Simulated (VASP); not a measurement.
# LiH16ClO8 in VASP: further runs

Runs on LiH16ClO8. Level: PBE+D3(BJ). Tasks: single point.

All numbers are computed with VASP 6.6.1; they aren't measurements. Logs are shortened: lines on timing, memory, paths and dates and some standing lists are left out, and cuts for length are marked.

## 1. The cell of the first run

The cell holds a disordered packing, 26 atoms: a = 6.500 Å, b = 6.346 Å, c = 6.726 Å, α = 87.73°, β = 90.32°, γ = 92.14°.

## 2. Single point, PBE+D3(BJ)

INCAR reads:

```
SYSTEM = LiH16ClO8
  PREC = Accurate
  ENCUT = 650
  EDIFF = 1E-6
  ISMEAR = -1
  SIGMA = 0.02
  LREAL = .FALSE.
  LASPH = .TRUE.
  NELM = 120
  ALGO = Normal
  ISIF = 2
  LWAVE = .FALSE.
  LCHARG = .FALSE.
  GGA = PE
  IVDW = 12
  NBANDS = 56
  GGA_COMPAT = .FALSE.
```

KPOINTS reads:

```
regular mesh
0
G
  1 1 1
  0 0 0
```

POSCAR reads:

```
LiH16ClO8
1.0
    6.4991950000     -0.1197490000     -0.0172490000
   -0.1197490000      6.3438360000      0.1291790000
   -0.0172490000      0.1291790000      6.7242410000
O H Li Cl
8 16 1 1
Direct
    0.1919032710      0.8378087081      0.8806321559
    0.3615555312      0.5021911836      0.7700741119
    0.7306987155      0.2162918827      0.3451041468
    1.1515615555      0.9501347281      0.4838205280
    0.1920956553      0.4558435265      0.2423512255
    0.8247237507      0.9623157286      0.7655012181
    0.4189609169      0.1482089991      1.0586594333
   -0.0593271751      0.3987635110      0.6185627187
    0.3039658192      0.9245380568      0.9171908331
    0.1042908131      0.9135415239      0.7890687636
    0.2935299762      0.6353130111      0.7960145984
    0.5006397645      0.5222338249      0.8127123778
    0.7382324844      0.3141219641      0.2319601292
    0.6540463285      0.1023403134      0.2910010848
    1.1497497189      0.8654768199      0.3656815100
    1.0213369541      0.9281509959      0.5578799784
    0.2790193330      0.5282830990      0.1414389701
    0.0549555695      0.5039672572      0.1865260246
    0.7879250800      1.0770245117      0.8467813647
    0.7836578294      0.8269639782      0.8416103668
    0.3302642647      0.2062680833      1.1566734779
    0.4371601009      0.2656610079      0.9609891661
   -0.1465706484      0.4521935274      0.7223057435
   -0.1608615667      0.3100268289      0.5393882139
    0.2212023112      0.3626541172      0.5339142696
    0.7605198971      0.5309162111      0.0110399051
```

Potentials or basis: VASP PAW PBE potentials, release 64 (O, H, Li_sv, Cl).

The run is started by

```bash
$ cat potpaw_PBE.64/O/POTCAR potpaw_PBE.64/H/POTCAR potpaw_PBE.64/Li_sv/POTCAR potpaw_PBE.64/Cl/POTCAR > POTCAR
$ mpirun -np 1 vasp_gam > vasp.out
```

OUTCAR:

```text
SYSTEM = LiH16ClO8
   PREC = Accurate
   ENCUT = 650
   EDIFF = 1E-6
   ISMEAR = -1
   LREAL = .FALSE.
   LASPH = .TRUE.
   NELM = 120
   ISIF = 2
   GGA = PE
   IVDW = 12
 IVDW          = 12

 ion  position               nearest neighbor table
   1  0.192  0.838  0.881-   9 0.93  10 0.96
   2  0.362  0.502  0.770-  12 0.95  11 0.99  25 2.04
   3  0.731  0.216  0.345-  14 0.95  13 0.96
   4  0.152  0.950  0.484-  15 0.98  16 0.99
   5  0.192  0.456  0.242-  17 0.98  18 1.02  25 2.04
   6  0.825  0.962  0.766-  19 0.97  20 1.01
   7  0.419  0.148  0.059-  21 0.97  22 0.98
   8  0.941  0.399  0.619-  23 0.98  24 1.01  25 1.94
   9  0.304  0.925  0.917-   1 0.93
  10  0.104  0.914  0.789-   1 0.96
  11  0.294  0.635  0.796-   2 0.99
  12  0.501  0.522  0.813-   2 0.95
  13  0.738  0.314  0.232-   3 0.96
  14  0.654  0.102  0.291-   3 0.95
[... 8 lines left out ...]
  23  0.853  0.452  0.722-   8 0.98
  24  0.839  0.310  0.539-   8 1.01
  25  0.221  0.363  0.534-   8 1.94   5 2.04   2 2.04
  26  0.761  0.531  0.011-

  LATTYP: Found a triclinic cell.
 ALAT       =     6.3462809764
 B/A-ratio  =     1.0597551314
 C/A-ratio  =     1.0242724859
 COS(alpha) =     0.0055711714
 COS(beta)  =     0.0373348223
 COS(gamma) =     0.0395995774

  Lattice vectors:

 A1 = (   0.1197490000,  -6.3438360000,  -0.1291790000)
 A2 = (   0.0172490000,  -0.1291790000,  -6.7242410000)
 A3 = (   6.4991950000,  -0.1197490000,  -0.0172490000)

Analysis of symmetry for initial positions (statically):
=====================================================================
 Subroutine PRICEL returns:
 Original cell was already a primitive cell.

 Routine SETGRP: Setting up the symmetry group for a
 triclinic supercell.

 Subroutine GETGRP returns: Found  1 space group operations
 (whereof  1 operations were pure point group operations)
 out of a pool of  2 trial point group operations.

The static configuration has the point symmetry C_1 .

Analysis of symmetry for dynamics (positions and initial velocities):
=====================================================================
 Subroutine PRICEL returns:
 Original cell was already a primitive cell.

 Routine SETGRP: Setting up the symmetry group for a
 triclinic supercell.

 Subroutine GETGRP returns: Found  1 space group operations
 (whereof  1 operations were pure point group operations)
 out of a pool of  2 trial point group operations.

The dynamic configuration has the point symmetry C_1 .

 Subroutine INISYM returns: Found  1 space group operations
 (whereof  1 operations are pure point group operations),
 and found     1 'primitive' translations

----------------------------------------------------------------------------------------

                                     Primitive cell

  volume of cell :     277.0331

  direct lattice vectors                    reciprocal lattice vectors
     6.499195000 -0.119749000 -0.017249000     0.153919516  0.002898545  0.000339150
    -0.119749000  6.343836000  0.129179000     0.002898545  0.157749604 -0.003023083
    -0.017249000  0.129179000  6.724241000     0.000339150 -0.003023083  0.148774615

  length of vectors
     6.500320992  6.346280976  6.725503830     0.153947179  0.157805191  0.148805713

  position of ions in fractional coordinates (direct lattice)
     0.191903271  0.837808708  0.880632156
     0.361555531  0.502191184  0.770074112
     0.730698715  0.216291883  0.345104147
     0.151561556  0.950134728  0.483820528
     0.192095655  0.455843526  0.242351226
     0.824723751  0.962315729  0.765501218
[... 18 lines left out ...]
     0.221202311  0.362654117  0.533914270
     0.760519897  0.530916211  0.011039905

  ion indices of the primitive-cell ions
   primitive index   ion index
                 1           1
                 2           2
                 3           3
                 4           4
                 5           5
                 6           6
[... 18 lines left out ...]
                25          25
                26          26

----------------------------------------------------------------------------------------

 KPOINTS: regular mesh

Automatic generation of k-mesh.
 Grid dimensions read from file:
 generate k-points for:    1    1    1

 Generating k-lattice:

  Cartesian coordinates                     Fractional coordinates (reciprocal lattice)
     0.153919516  0.002898545  0.000339150     1.000000000 -0.000000000  0.000000000
     0.002898545  0.157749604 -0.003023083    -0.000000000  1.000000000  0.000000000
     0.000339150 -0.003023083  0.148774615     0.000000000  0.000000000  1.000000000

  Length of vectors
     0.153947179  0.157805191  0.148805713

  Shift w.r.t. Gamma in fractional coordinates (k-lattice)
     0.000000000  0.000000000  0.000000000

 Subroutine IBZKPT returns following result:
 ===========================================

 Found      1 irreducible k-points:

 Following reciprocal coordinates:
            Coordinates               Weight
  0.000000  0.000000  0.000000      1.000000
   k-points           NKPTS =      1   k-points in BZ     NKDIM =      1   number of bands    NBANDS=     56
   number of dos      NEDOS =    301   number of ions     NIONS =     26
   total plane-waves  NPLWV = 163296
   dimension x,y,z NGX =    54 NGY =   54 NGZ =   56
   dimension x,y,z NGXF=   108 NGYF=  108 NGZF=  112
   ions per type =               8  16   1   1
   NGX,Y,Z   is equivalent  to a cutoff of  13.81, 14.15, 13.84 a.u.
   NGXF,Y,Z  is equivalent  to a cutoff of  27.62, 28.29, 27.68 a.u.
 SYSTEM =  LiH16ClO8
   PREC   = accura    normal or accurate (medium, high low for compatibility)
   ISTART =      0    job   : 0-new  1-cont  2-samecut
   ICHARG =      2    charge: 1-file 2-atom 10-const
   ISPIN  =      1    spin polarized calculation?
   LNONCOLLINEAR =      F non collinear calculations
   LSORBIT =      F    spin-orbit coupling
   LASPH  =      T    aspherical Exc in radial PAW
   ENCUT  =  650.0 eV  47.77 Ry    6.91 a.u.  13.51 13.19 13.98*2*pi/ulx,y,z
   NELM   =    120;   NELMIN=  2; NELMDL= -5     # of ELM steps
   EDIFF  = 0.1E-05   stopping-criterion for ELM
   LREAL  =      F    real-space projection
   EDIFFG = 0.1E-04   stopping-criterion for IOM
   NSW    =      0    number of steps for IOM
   IBRION =     -1    ionic relax: 0-MD 1-quasi-New 2-CG
   NFREE  =      0    steps in history (QN), initial steepest desc. (CG)
   ISIF   =      2    stress and relaxation
   ISYM   =      2    0-nonsym 1-usesym 2-fastsym
   POTIM  = 0.5000    time-step for ionic-motion
   TEBEG  =    0.0;   TEEND  =   0.0 temperature during run
   PSTRESS=    0.0 pullay stress
   NELECT =      74.0000    total number of electrons
   NUPDOWN=      -1.0000    fix difference up-down
   EMIN   =  10.00;   EMAX   =-10.00  energy-range for DOS
   EFERMI =   0.00;   METHOD = LEGACY
   ISMEAR =    -1;   SIGMA  =   0.02  broadening in eV -4-tet -1-fermi 0-gaus
   EFERMI_NEDOS =   21; number of points for ismear=-14 and -15
   IALGO  =     38    algorithm
   IMIX   =      4    mixing-type and parameters
     AMIX     =   0.40;   BMIX     =  1.00
     AMIX_MAG =   1.60;   BMIX_MAG =  1.00
  volume/ion in A,a.u.               =      10.66        71.90
  Fermi-wavevector in a.u.,A,eV,Ry     =   1.054326  1.992387 15.124278  1.111603
  Thomas-Fermi vector in A             =   2.189482
   LORBIT       =      0    0 simple, 1 ext, 2 COOP (PROOUT), +10 PAW based schemes
   GGA     = PE    functional components
   LHFCALC =     F    Hartree Fock is set to
   AEXX    =    0.0000 exact exchange contribution
   IVDW    =    12    specifies the selected vdW correction
   LEPSILON=     F    determine dielectric tensor
   LRPA    =     F    only Hartree local field effects (RPA)
 non-spin polarized calculation
  energy-cutoff  :      650.00
  volume of cell :      277.03
 maximum number of plane-waves:      5215
 NGX is ok and might be reduce to    54

 number of electron      73.9999999 magnetization

 Free energy of the ion-electron system (eV)
  ---------------------------------------------------
  ext. energy  EPLUGINS =         0.00000000
  ---------------------------------------------------
  free energy    TOTEN  =      -123.42699567 eV

  energy without entropy =     -123.42699567  energy(sigma->0) =     -123.42699567

 E-fermi :  -2.4098     XC(G=0):  -6.9350

 val. band max:       -3.0654828340   @ k =   0.0000   0.0000   0.0000
 cond. band min:       1.5440018961   @ k =   0.0000   0.0000   0.0000
 fundamental gap:      4.6094847302
 Fermi energy:        -2.4098332510

 k-point     1 :       0.0000    0.0000    0.0000
  band No.  band energies     occupation
      1     -46.0667      2.00000
      2     -22.4208      2.00000
      3     -22.1573      2.00000
      4     -21.8971      2.00000
      5     -21.7908      2.00000
      6     -21.6424      2.00000
[... 41 lines left out ...]
     48       7.0948      0.00000
     49       7.1894      0.00000
 [bands above 49 left out]

------------------------ aborting loop because EDIFF is reached ----------------------------------------

 Edisp (eV)   -1.14408

 E8    (eV) :    -0.2737

  FORCE on cell =-STRESS in cart. coord.  units (eV):
  Direction    XX          YY          ZZ          XY          YZ          ZX
  --------------------------------------------------------------------------------------
  -------------------------------------------------------------------------------------
  Total       3.82376     3.36067     2.89689     2.12636    -0.02455     1.23770
  in kB      22.11414    19.43591    16.75369    12.29747    -0.14198     7.15807
  external pressure =       19.43 kB  Pullay stress =        0.00 kB

 VOLUME and BASIS-vectors are now :
 -----------------------------------------------------------------------------
  energy-cutoff  :      650.00
  volume of cell :      277.03
      direct lattice vectors                 reciprocal lattice vectors
     6.499195000 -0.119749000 -0.017249000     0.153919516  0.002898545  0.000339150
    -0.119749000  6.343836000  0.129179000     0.002898545  0.157749604 -0.003023083
    -0.017249000  0.129179000  6.724241000     0.000339150 -0.003023083  0.148774615

 POSITION                                       TOTAL-FORCE (eV/Angst)
 -----------------------------------------------------------------------------------
      1.13170      5.40570      6.02650        -0.860429     -2.444284      0.240566
      2.27640      3.24200      5.23680        -0.871457     -1.373975     -1.064772
      4.71710      1.32920      2.33590         0.406957      0.002707      1.186255
      0.86290      6.07185      3.37345         0.224810      0.424197     -0.223078
      1.18970      2.90010      1.68520        -1.074699      0.856698     -0.567472
      5.23160      6.10490      5.25750        -0.393595     -1.190562     -0.139098
[... 18 lines left out ...]
      1.38500      2.34310      3.63320        -0.246492      0.191714      0.187338
      4.87900      3.27840      0.12970         0.009231      0.539975     -0.120623
 -----------------------------------------------------------------------------------
    total drift:                               -0.000531     -0.001514     -0.000600

  FREE ENERGIE OF THE ION-ELECTRON SYSTEM (eV)
  ---------------------------------------------------
  free  energy   TOTEN  =      -124.5710721929 eV

  energy  without entropy=     -124.5710721929  energy(sigma->0) =     -124.57107219
```

It took 39 s on 1 thread of Intel Xeon (Emerald Rapids), shared host; peak memory 0.4 GiB.

What came out:

* Free energy: -124.5711 eV
* Pressure: 1.9 GPa
* Largest force: 2.602 eV/Å
* Dispersion energy per atom: -0.044 eV

Forces on the atoms (eV/Å):
```
O   -0.860 -2.444  0.241
O   -0.871 -1.374 -1.065
O    0.407  0.003  1.186
O    0.225  0.424 -0.223
O   -1.075  0.857 -0.567
O   -0.394 -1.191 -0.139
O    0.443 -0.539 -0.295
O   -0.641 -0.561 -0.523
H    1.574  1.877  0.798
H   -0.329  0.375  0.218
H   -0.532  0.731  0.234
H    1.430  0.362  0.305
H    0.101  0.913 -0.680
H   -0.808 -1.255 -0.287
H   -0.352  0.119  0.415
H   -0.093  0.019 -0.858
H    0.479 -0.011  0.113
H    0.602 -0.757  0.594
H    0.016  0.243  0.213
H    0.278  0.894 -0.238
H   -0.459  0.080  0.154
H   -0.144  0.001 -0.001
H    0.551  0.153  0.369
H    0.690  0.349 -0.029
Li  -0.246  0.192  0.187
Cl   0.009  0.540 -0.121
```

Caveat: the k points lie up to 0.99 Å⁻¹ apart, too coarse for converged energies, forces and pressures; the atoms stand as in a frame of molecular dynamics.

## 3. Single point, PBE+D3(BJ)

This run uses another cell than the first one, of 10.39 Å³/atom.

INCAR reads:

```
SYSTEM = LiH16ClO8
PREC = Accurate
ENCUT = 650
EDIFF = 1E-6
ISMEAR = -1
SIGMA = 0.02
LREAL = .FALSE.
LASPH = .TRUE.
NELM = 120
ALGO = Normal
ISIF = 2
LWAVE = .FALSE.
LCHARG = .TRUE.
GGA = PE
IVDW = 12
LELF = .TRUE.
LVHAR = .TRUE.
NBANDS = 56
GGA_COMPAT = .FALSE.
```

KPOINTS reads:

```
Automatic mesh
0
G
  1 1 1
  0 0 0
```

POSCAR reads:

```
LiH16ClO8
1.0
    6.6541250000      0.1149270000     -0.5605280000
    0.1149270000      5.5398270000     -0.1358960000
   -0.5605280000     -0.1358960000      7.3836100000
O H Li Cl
8 16 1 1
Direct
    0.2400741732      0.7291919504      0.9109043632
    0.4478400486      0.5540652551      0.6835710633
    0.7401207530      0.1204186005      0.4463565670
    1.1633929354      0.9871129794      0.4925854725
    0.2231544749      0.5036434160      0.3130619652
    0.6888957499      1.0186425146      0.7710015562
    0.3760314913      0.1409467643      0.9980931118
    0.0052447311      0.5083837477      0.5714721033
    0.2673816186      0.9022111436      0.9494247082
    0.1075218582      0.6640579905      0.9317680426
    0.3656594896      0.6485950861      0.7772761373
    0.5799452187      0.5812416914      0.7441703929
    0.6062641252      0.1245690639      0.3721020551
    0.7199315631      0.0347904372      0.5561059807
    1.0186162687      0.9679715568      0.4662497616
    1.2045378453      0.8262257303      0.5296810044
    0.3075964409      0.5713139164      0.2312900727
    0.1052175999      0.4498751115      0.2209235914
    0.7588835407      1.1547334470      0.8237161944
    0.7775275586      0.8838092158      0.8323207895
    0.3728828298      0.2972228132      0.9501182563
    0.4777048242      0.0492605765      0.9433408922
   -0.0173182275      0.4862870373      0.6980023473
   -0.1063406964      0.4140108094      0.4998443140
    0.2427165750      0.3172623209      0.5332979554
    0.8343030231      0.4980722148      0.0016030406
```

Potentials or basis: VASP PAW PBE potentials, release 64 (O, H, Li_sv, Cl).

The run is started by

```bash
$ cat potpaw_PBE.64/O/POTCAR potpaw_PBE.64/H/POTCAR potpaw_PBE.64/Li_sv/POTCAR potpaw_PBE.64/Cl/POTCAR > POTCAR
$ mpirun -np 1 vasp_gam > vasp.out
```

Wall time 46 s (1 thread of Intel Xeon 8481C, shared host); peak memory 0.43 GiB.

Results (log left out):

| Property | Result |
| --- | --- |
| Free energy | -124.6755 eV |
| Pressure | 1.3 GPa |
| Largest force | 3.174 eV/Å |
| Dispersion energy per atom | -0.045 eV |

Forces on the atoms (eV/Å):
```
O   -0.762 -0.534  0.410
O   -2.441  0.236  0.085
O    0.039  0.103 -0.539
O    0.259  0.462  0.191
O   -0.005 -0.300 -1.561
O   -0.098 -3.157  0.308
O   -0.282 -0.741  1.204
O   -0.883 -0.481  0.705
H   -1.121 -0.187  0.180
H    0.610  0.741  0.125
H    0.247 -0.990 -1.032
H    1.999 -0.171  0.521
H    0.156  0.072 -0.309
H   -0.115  0.231  0.302
H   -0.866  0.359 -0.422
H    0.774 -0.621  0.068
H   -0.133 -0.171  0.579
H    0.294  0.338  0.468
H    0.916  2.415  0.939
H   -0.829  0.463 -0.426
H    0.088  1.152 -0.579
H    1.192  0.127 -0.551
H   -0.118  0.172 -0.293
H    0.080  0.063  0.140
Li   0.587  0.278 -0.077
Cl   0.412  0.140 -0.435
```

Stress tensor (GPa, compression positive):
```
 1.97 -0.31  0.02
-0.31  0.90  0.86
 0.02  0.86  1.17
```

Levels at points of the mesh, in eV from the Fermi level:
```tsv
k point	band 33	band 34	band 35	band 36	band 37	band 38	band 39	band 40	band 41	band 42
(0.00, 0.00, 0.00)	-1.06	-1.02	-0.80	-0.66	-0.52	4.00	6.68	6.84	7.28	7.75
```

Caveat: the k points lie up to 1.14 Å⁻¹ apart, too coarse for converged energies, forces and pressures; the atoms stand as in a frame of molecular dynamics.
